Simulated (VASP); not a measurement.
# Si (Fd-3m) in VASP: notebook

The runs below take Si through single point, relaxation of cell and atoms, with r2SCAN.

All numbers are computed with VASP 6.6.1; they aren't measurements. Logs are shortened: lines on timing, memory, paths and dates and some standing lists are left out, and cuts for length are marked.

### Step 1. The cell of the first run

It takes space group Fd-3m (No. 227, cubic). Conventional cell: a = 5.444 Å, b = 5.444 Å, c = 5.444 Å, α = 90.00°, β = 90.00°, γ = 90.00°. Within 3.1 Å of Si (site symmetry -43m) lie 4 Si at 2.36 Å.

### Step 2. Single point, r2SCAN

POSCAR reads:

```
Si
1.0
    0.0000000000      2.7221696684      2.7221696684
    2.7221696684      0.0000000000      2.7221696684
    2.7221696684      2.7221696684      0.0000000000
Si
2
Direct
    0.0000000000      0.0000000000      0.0000000000
    0.2500000000      0.2500000000      0.2500000000
```

INCAR.step1 reads:

```
SYSTEM = Si
  PREC = Accurate
  ENCUT = 550
  ISMEAR = 0
  SIGMA = 0.01
  LREAL = .FALSE.
  LASPH = .TRUE.
  NELM = 120
  NBANDS = 11
  GGA = PE
  ALGO = Normal
  EDIFF = 1E-5
  LWAVE = .TRUE.
  LCHARG = .FALSE.
  GGA_COMPAT = .FALSE.
```

INCAR.step2 reads:

```
SYSTEM = Si
  PREC = Accurate
  ENCUT = 550
  EDIFF = 1E-6
  ISMEAR = 0
  SIGMA = 0.01
  LREAL = .FALSE.
  LASPH = .TRUE.
  NELM = 120
  ALGO = Normal
  ISIF = 2
  LWAVE = .FALSE.
  LCHARG = .TRUE.
  METAGGA = R2SCAN
  LMIXTAU = .TRUE.
  LELF = .TRUE.
  LVHAR = .TRUE.
  NBANDS = 11
  ISTART = 1
  GGA_COMPAT = .FALSE.
```

KPOINTS reads:

```
regular mesh
0
G
  8 8 8
  0 0 0
```

Potentials or basis: VASP PAW PBE potentials, release 64 (Si).

The run is started by

```sh
cat potpaw_PBE.64/Si/POTCAR > POTCAR
cp INCAR.step1 INCAR
mpirun -np 1 vasp_std > vasp.out
cp INCAR.step2 INCAR
mpirun -np 1 vasp_std > vasp.out
```

OUTCAR:

```text
SYSTEM = Si
   PREC = Accurate
   ENCUT = 550
   EDIFF = 1E-6
   ISMEAR = 0
   LREAL = .FALSE.
   LASPH = .TRUE.
   NELM = 120
   ISIF = 2
   METAGGA = R2SCAN
   ISTART = 1

 ion  position               nearest neighbor table
   1  0.000  0.000  0.000-   2 2.36   2 2.36   2 2.36   2 2.36
   2  0.250  0.250  0.250-   1 2.36   1 2.36   1 2.36   1 2.36

  LATTYP: Found a face centered cubic cell.
 ALAT       =     5.4443393368

  Lattice vectors:

 A1 = (   0.0000000000,   2.7221696684,   2.7221696684)
 A2 = (   2.7221696684,   0.0000000000,   2.7221696684)
 A3 = (   2.7221696684,   2.7221696684,   0.0000000000)

Analysis of symmetry for initial positions (statically):
=====================================================================
 Subroutine PRICEL returns:
 Original cell was already a primitive cell.

 Routine SETGRP: Setting up the symmetry group for a
 face centered cubic supercell.

 Subroutine GETGRP returns: Found 48 space group operations
 (whereof 24 operations were pure point group operations)
 out of a pool of 48 trial point group operations.

The static configuration has the point symmetry T_d .
 The point group associated with its full space group is O_h .

Analysis of symmetry for dynamics (positions and initial velocities):
=====================================================================
 Subroutine PRICEL returns:
 Original cell was already a primitive cell.

 Routine SETGRP: Setting up the symmetry group for a
 face centered cubic supercell.

 Subroutine GETGRP returns: Found 48 space group operations
 (whereof 24 operations were pure point group operations)
 out of a pool of 48 trial point group operations.

The dynamic configuration has the point symmetry T_d .
 The point group associated with its full space group is O_h .

 Subroutine INISYM returns: Found 48 space group operations
 (whereof 24 operations are pure point group operations),
 and found     1 'primitive' translations

----------------------------------------------------------------------------------------

                                     Primitive cell

  volume of cell :      40.3437

  direct lattice vectors                    reciprocal lattice vectors
     0.000000000  2.722169668  2.722169668    -0.183677015  0.183677015  0.183677015
     2.722169668  0.000000000  2.722169668     0.183677015 -0.183677015  0.183677015
     2.722169668  2.722169668  0.000000000     0.183677015  0.183677015 -0.183677015

  length of vectors
     3.849729264  3.849729264  3.849729264     0.318137923  0.318137923  0.318137923

  position of ions in fractional coordinates (direct lattice)
     0.000000000  0.000000000  0.000000000
     0.250000000  0.250000000  0.250000000

  ion indices of the primitive-cell ions
   primitive index   ion index
                 1           1
                 2           2

----------------------------------------------------------------------------------------

 KPOINTS: regular mesh

Automatic generation of k-mesh.
 Grid dimensions read from file:
 generate k-points for:    8    8    8

 Generating k-lattice:

  Cartesian coordinates                     Fractional coordinates (reciprocal lattice)
    -0.022959627  0.022959627  0.022959627     0.125000000  0.000000000  0.000000000
     0.022959627 -0.022959627  0.022959627     0.000000000  0.125000000  0.000000000
     0.022959627  0.022959627 -0.022959627     0.000000000  0.000000000  0.125000000

  Length of vectors
     0.039767240  0.039767240  0.039767240

  Shift w.r.t. Gamma in fractional coordinates (k-lattice)
     0.000000000  0.000000000  0.000000000

 Subroutine IBZKPT returns following result:
 ===========================================

 Found     29 irreducible k-points:

 Following reciprocal coordinates:
            Coordinates               Weight
  0.000000  0.000000  0.000000      1.000000
  0.125000  0.000000  0.000000      8.000000
  0.250000  0.000000  0.000000      8.000000
  0.375000  0.000000  0.000000      8.000000
  0.500000  0.000000  0.000000      4.000000
  0.125000  0.125000  0.000000      6.000000
[... 16 lines left out ...]
  0.500000  0.250000  0.125000     48.000000
 -0.375000  0.250000  0.125000     24.000000
 [... further k-points ...]
   k-points           NKPTS =     29   k-points in BZ     NKDIM =     29   number of bands    NBANDS=     11
   number of dos      NEDOS =    301   number of ions     NIONS =      2
   total plane-waves  NPLWV =  27000
   dimension x,y,z NGX =    30 NGY =   30 NGZ =   30
   dimension x,y,z NGXF=    60 NGYF=   60 NGZF=   60
   ions per type =               2
   NGX,Y,Z   is equivalent  to a cutoff of  12.96, 12.96, 12.96 a.u.
   NGXF,Y,Z  is equivalent  to a cutoff of  25.91, 25.91, 25.91 a.u.
 SYSTEM =  Si
   PREC   = accura    normal or accurate (medium, high low for compatibility)
   ISTART =      1    job   : 0-new  1-cont  2-samecut
   ICHARG =      0    charge: 1-file 2-atom 10-const
   ISPIN  =      1    spin polarized calculation?
   LNONCOLLINEAR =      F non collinear calculations
   LSORBIT =      F    spin-orbit coupling
   LASPH  =      T    aspherical Exc in radial PAW
   ENCUT  =  550.0 eV  40.42 Ry    6.36 a.u.   7.36  7.36  7.36*2*pi/ulx,y,z
   NELM   =    120;   NELMIN=  2; NELMDL=  0     # of ELM steps
   EDIFF  = 0.1E-05   stopping-criterion for ELM
   LREAL  =      F    real-space projection
   EDIFFG = 0.1E-04   stopping-criterion for IOM
   NSW    =      0    number of steps for IOM
   IBRION =     -1    ionic relax: 0-MD 1-quasi-New 2-CG
   NFREE  =      0    steps in history (QN), initial steepest desc. (CG)
   ISIF   =      2    stress and relaxation
   ISYM   =      2    0-nonsym 1-usesym 2-fastsym
   POTIM  = 0.5000    time-step for ionic-motion
   TEBEG  =    0.0;   TEEND  =   0.0 temperature during run
   PSTRESS=    0.0 pullay stress
   NELECT =       8.0000    total number of electrons
   NUPDOWN=      -1.0000    fix difference up-down
   EMIN   =  10.00;   EMAX   =-10.00  energy-range for DOS
   EFERMI =   0.00;   METHOD = LEGACY
   ISMEAR =     0;   SIGMA  =   0.01  broadening in eV -4-tet -1-fermi 0-gaus
   EFERMI_NEDOS =   21; number of points for ismear=-14 and -15
   IALGO  =     38    algorithm
   IMIX   =      4    mixing-type and parameters
     AMIX     =   0.40;   BMIX     =  1.00
     AMIX_MAG =   1.60;   BMIX_MAG =  1.00
  volume/ion in A,a.u.               =      20.17       136.13
  Fermi-wavevector in a.u.,A,eV,Ry     =   0.954655  1.804036 12.399881  0.911366
  Thomas-Fermi vector in A             =   2.083421
   LORBIT       =      0    0 simple, 1 ext, 2 COOP (PROOUT), +10 PAW based schemes
   METAGGA = R2SCAN    functional components
   LHFCALC =     F    Hartree Fock is set to
   AEXX    =    0.0000 exact exchange contribution
   IVDW    =     0    specifies the selected vdW correction
   LEPSILON=     F    determine dielectric tensor
   LRPA    =     F    only Hartree local field effects (RPA)
 non-spin polarized calculation
 Gauss-broadening in eV      SIGMA  =   0.01
  energy-cutoff  :      550.00
  volume of cell :       40.34
 maximum number of plane-waves:      1243
 NGX is ok and might be reduce to    30

 number of electron       8.0000001 magnetization

 Free energy of the ion-electron system (eV)
  ---------------------------------------------------
  ext. energy  EPLUGINS =         0.00000000
  ---------------------------------------------------
  free energy    TOTEN  =       -17.54695385 eV

  energy without entropy =      -17.54695385  energy(sigma->0) =      -17.54695385

 E-fermi :   5.7287     XC(G=0):  -9.8244

 val. band max:        5.6625441189   @ k =   0.0000   0.0000   0.0000
 cond. band min:       6.4883255442   @ k =   0.3750   0.3750   0.0000
 fundamental gap:      0.8257814253
 Fermi energy:         5.7287316839

 k-point     1 :       0.0000    0.0000    0.0000
  band No.  band energies     occupation
      1      -6.8102      2.00000
      2       5.6625      2.00000
      3       5.6625      2.00000
      4       5.6625      2.00000
      5       8.4173      0.00000
      6       8.4173      0.00000
      7       8.4173      0.00000
      8       9.5592      0.00000
      9      13.7850      0.00000
     10      13.7850      0.00000
     11      14.3302      0.00000

 k-point     2 :       0.1250    0.0000    0.0000
  band No.  band energies     occupation
      1      -6.5967      2.00000
      2       4.0295      2.00000
      3       5.3596      2.00000
      4       5.3596      2.00000
      5       8.4446      0.00000
      6       8.8638      0.00000
      7       8.8638      0.00000
      8      10.8726      0.00000
      9      13.3096      0.00000
     10      13.3096      0.00000
     11      15.1180      0.00000

 k-point     3 :       0.2500    0.0000    0.0000
  band No.  band energies     occupation
      1      -5.9740      2.00000
      2       1.6064      2.00000
      3       4.8627      2.00000
      4       4.8627      2.00000
      5       8.0052      0.00000
      6       9.4153      0.00000
      7       9.4153      0.00000
      8      13.1552      0.00000
      9      13.2869      0.00000
     10      13.2869      0.00000
     11      15.3402      0.00000

 k-point     4 :       0.3750    0.0000    0.0000
  band No.  band energies     occupation
      1      -5.0408      2.00000
      2      -0.5030      2.00000
      3       4.5156      2.00000
      4       4.5156      2.00000
      5       7.6467      0.00000
      6       9.3668      0.00000
      7       9.3668      0.00000
      8      14.1445      0.00000
      9      14.7534      0.00000
     10      14.7534      0.00000
     11      16.0676      0.00000

 k-point     5 :       0.5000    0.0000    0.0000
  band No.  band energies     occupation
      1      -4.3770      2.00000
      2      -1.5687      2.00000
      3       4.3965      2.00000
      4       4.3965      2.00000
      5       7.5190      0.00000
      6       9.2535      0.00000
      7       9.2535      0.00000
      8      13.9888      0.00000
      9      16.8050      0.00000
     10      16.8050      0.00000
     11      17.7325      0.00000
[... 211 lines left out ...]
 k-point    21 :       0.5000    0.5000    0.0000
  band No.  band energies     occupation
      1      -2.4702      2.00000
      2      -2.4702      2.00000
      3       2.6713      2.00000
      4       2.6713      2.00000
      5       6.5972      0.00000
      6       6.5972      0.00000
      7      16.4764      0.00000
      8      16.4764      0.00000
      9      17.2573      0.00000
     10      17.2573      0.00000
     11      18.8638      0.00000

 k-point    22 :       0.3750    0.2500    0.1250
  band No.  band energies     occupation
      1      -5.4198      2.00000
      2       1.2292      2.00000
      3       2.8520      2.00000
      4       4.1729      2.00000
      5       8.3524      0.00000
      6       9.9247      0.00000
      7      10.1791      0.00000
      8      11.5351      0.00000
      9      13.9611      0.00000
     10      16.5741      0.00000
     11      17.5006      0.00000

 k-point    23 :       0.5000    0.2500    0.1250
  band No.  band energies     occupation
      1      -4.4915      2.00000
      2      -0.3963      2.00000
      3       2.2270      2.00000
      4       3.6500      2.00000
      5       8.8201      0.00000
      6       9.5271      0.00000
      7      11.0701      0.00000
      8      12.0000      0.00000
      9      15.2548      0.00000
     10      16.0286      0.00000
     11      18.3953      0.00000

 k-point    24 :      -0.3750    0.2500    0.1250
  band No.  band energies     occupation
      1      -3.8116      2.00000
      2      -1.3830      2.00000
      3       2.0956      2.00000
      4       3.4095      2.00000
      5       9.0395      0.00000
      6       9.0746      0.00000
      7      11.9803      0.00000
      8      13.2522      0.00000
      9      13.5709      0.00000
     10      16.8920      0.00000
     11      18.0892      0.00000

 [... further k-points ...]
[... 5 lines left out ...]
  --------------------------------------------------------------------------------------
  -------------------------------------------------------------------------------------
  Total       -0.0594910     -0.0594910     -0.0594910      0.0000000     -0.0000000      0.0000000
  in kB       -2.3625787     -2.3625787     -2.3625787      0.0000000     -0.0000000      0.0000000
  external PRESSURE =      -2.3625787 kB  Pullay stress =       0.0000000 kB

 VOLUME and BASIS-vectors are now :
 -----------------------------------------------------------------------------
  energy-cutoff  :      550.00
  volume of cell :       40.34
      direct lattice vectors                 reciprocal lattice vectors
     0.000000000  2.722169668  2.722169668    -0.183677015  0.183677015  0.183677015
     2.722169668  0.000000000  2.722169668     0.183677015 -0.183677015  0.183677015
     2.722169668  2.722169668  0.000000000     0.183677015  0.183677015 -0.183677015

 POSITION                                       TOTAL-FORCE (eV/Angst)
 -----------------------------------------------------------------------------------
      0.00000      0.00000      0.00000        -0.000000     -0.000000     -0.000000
      1.36108      1.36108      1.36108         0.000000      0.000000      0.000000
 -----------------------------------------------------------------------------------
    total drift:                               -0.000000     -0.000000     -0.000000

  FREE ENERGIE OF THE ION-ELECTRON SYSTEM (eV)
  ---------------------------------------------------
  free  energy   TOTEN  =       -17.5469538468 eV

  energy  without entropy=      -17.5469538468  energy(sigma->0) =      -17.54695385
```

Wall time 52 s (1 thread of Intel Xeon 8481C, shared host); peak memory 0.16 GiB.

What came out:

| Item | Value |
| --- | --- |
| Free energy | -17.5470 eV |
| Pressure | -0.2 GPa |
| Band gap on the k mesh | 0.83 eV (least direct gap 2.75 eV) |

Caveat: the PAW data sets were made with another functional, which shifts forces and pressure a little. A k mesh can miss the band edges.

### Step 3. Relaxation of cell and atoms, r2SCAN

This run uses another cell than the first one, of 20.02 Å³/atom.

POSCAR reads:

```
Si
1.0
    0.0000000000      2.7155000000      2.7155000000
    2.7155000000      0.0000000000      2.7155000000
    2.7155000000      2.7155000000      0.0000000000
Si
2
Direct
    0.0000000000      0.0000000000      0.0000000000
    0.2500000000      0.2500000000      0.2500000000
```

INCAR.step1 reads:

```
ALGO = Normal ; EDIFF = 1E-5
EDIFFG = -0.005 ; ENCUT = 550
GGA = PE ; GGA_COMPAT = False
IBRION = 2 ; ISIF = 3
ISMEAR = 0 ; LASPH = True
LCHARG = False ; LREAL = False
LWAVE = True ; NELM = 120
NELMIN = 4 ; NSW = 100
PREC = Accurate ; SIGMA = 0.02
```

INCAR.step2 reads:

```
ALGO = Normal ; EDIFF = 1E-7
EDIFFG = -0.002 ; ENCUT = 550
GGA_COMPAT = False ; IBRION = 2
ISIF = 3 ; ISMEAR = 0
ISTART = 1 ; LASPH = True
LCHARG = False ; LMIXTAU = True
LREAL = False ; LWAVE = False
METAGGA = R2SCAN ; NELM = 120
NELMIN = 4 ; NSW = 100
PREC = Accurate ; SIGMA = 0.02
```

KPOINTS reads:

```
k-points
0
Gamma
  8 8 8
```

Potentials or basis: VASP PAW PBE potentials, release 64 (Si).

The run is started by

```sh
cat potpaw_PBE.64/Si/POTCAR > POTCAR
cp INCAR.step1 INCAR
mpirun -np 1 vasp_std > vasp.out
cp INCAR.step2 INCAR
mpirun -np 1 vasp_std > vasp.out
```

Wall time 1.8 min (1 thread of Intel Xeon 8481C, shared host); peak memory 0.17 GiB.

Results (log left out):

```yaml
Free_energy: -17.5470 eV
Relaxed_volume: 20.12 Å³/atom
Relaxed_cell: a = 3.847 Å, b = 3.847 Å, c = 3.847 Å, α = 60.00°, β = 60.00°, γ = 60.00°
Space_group_after_relaxing_to_0.1_Å: Fd-3m (No. 227)
Energy_gained_by_relaxing: 0.1 meV/atom
Ionic_steps: 3
Pressure_after_relaxing: 0.0 GPa
Band_gap_on_the_k_mesh: 0.82 eV (least direct gap 2.76 eV)
```

Step by step:
| step | energy change (eV) | largest force (eV/Å) | pressure (GPa) | volume (Å³) |
| --- | --- | --- | --- | --- |
| 1 | 0.0000 | 0.0000 | 0.49 | 40.05 |
| 2 | -0.0001 | 0.0000 | -0.37 | 40.40 |
| 3 | -0.0003 | 0.0000 | 0.01 | 40.24 |

Final structure:
```xyz
2
Lattice="0.0000 2.7199 2.7199 2.7199 0.0000 2.7199 2.7199 2.7199 0.0000" Properties=species:S:1:pos:R:3 pbc="T T T"
Si    0.0000    0.0000    0.0000
Si    1.3600    1.3600    1.3600
```

Levels at points of the mesh, in eV from the valence-band top:
```csv
k point,band 1,band 2,band 3,band 4,band 5,band 6,band 7,band 8
"(0.00, 0.00, 0.00)",-12.49,0.00,0.00,0.00,2.76,2.76,2.76,3.93
"(0.50, 0.00, 0.00)",-10.05,-7.24,-1.27,-1.27,1.87,3.59,3.59,8.33
"(0.50, 0.50, 0.00)",-8.14,-8.14,-3.00,-3.00,0.93,0.93,10.84,10.84
```

Caveat: the PAW data sets were made with another functional, which shifts forces and pressure a little. A k mesh can miss the band edges.

### Step 4. Single point, r2SCAN

POSCAR reads:

```
Si
1.0
    0.0000000000      2.7221696684      2.7221696684
    2.7221696684      0.0000000000      2.7221696684
    2.7221696684      2.7221696684      0.0000000000
Si
2
Direct
    0.0000000000      0.0000000000      0.0000000000
    0.2500000000      0.2500000000      0.2500000000
```

INCAR.step1 reads:

```
ALGO = Normal
EDIFF = 1E-5
ENCUT = 550
GGA = PE
GGA_COMPAT = F
ISMEAR = 0
LASPH = T
LCHARG = F
LREAL = F
LWAVE = T
NBANDS = 11
NELM = 120
PREC = Accurate
SIGMA = 0.01
```

INCAR.step2 reads:

```
ALGO = Normal
EDIFF = 1E-6
ENCUT = 550
GGA_COMPAT = F
ISIF = 2
ISMEAR = 0
ISTART = 1
LASPH = T
LCHARG = F
LMIXTAU = T
LREAL = F
LWAVE = F
METAGGA = R2SCAN
NBANDS = 11
NELM = 120
PREC = Accurate
SIGMA = 0.01
```

KPOINTS is that of step 3.

The run is started by

```sh
cat potpaw_PBE.64/Si/POTCAR > POTCAR
cp INCAR.step1 INCAR
mpirun -np 1 vasp_std > vasp.out
cp INCAR.step2 INCAR
mpirun -np 1 vasp_std > vasp.out
```

It took 35 s on 1 thread of Intel Xeon 8481C, shared host; peak memory 0.16 GiB.

The run converged. Its results:

```
Free energy            : -17.5470 eV
Pressure               : -0.2 GPa
Band gap on the k mesh : 0.83 eV (least direct gap 2.75 eV)
```

Levels at points of the mesh, in eV from the valence-band top:
```csv
k point,band 2,band 3,band 4,band 5,band 6,band 7
"(0.00, 0.00, 0.00)",0.00,0.00,0.00,2.75,2.75,2.75
"(0.50, 0.00, 0.00)",-7.23,-1.27,-1.27,1.86,3.59,3.59
"(0.50, 0.50, 0.00)",-8.13,-2.99,-2.99,0.93,0.93,10.81
```

Caveat: the PAW data sets were made with another functional, which shifts forces and pressure a little. A k mesh can miss the band edges.
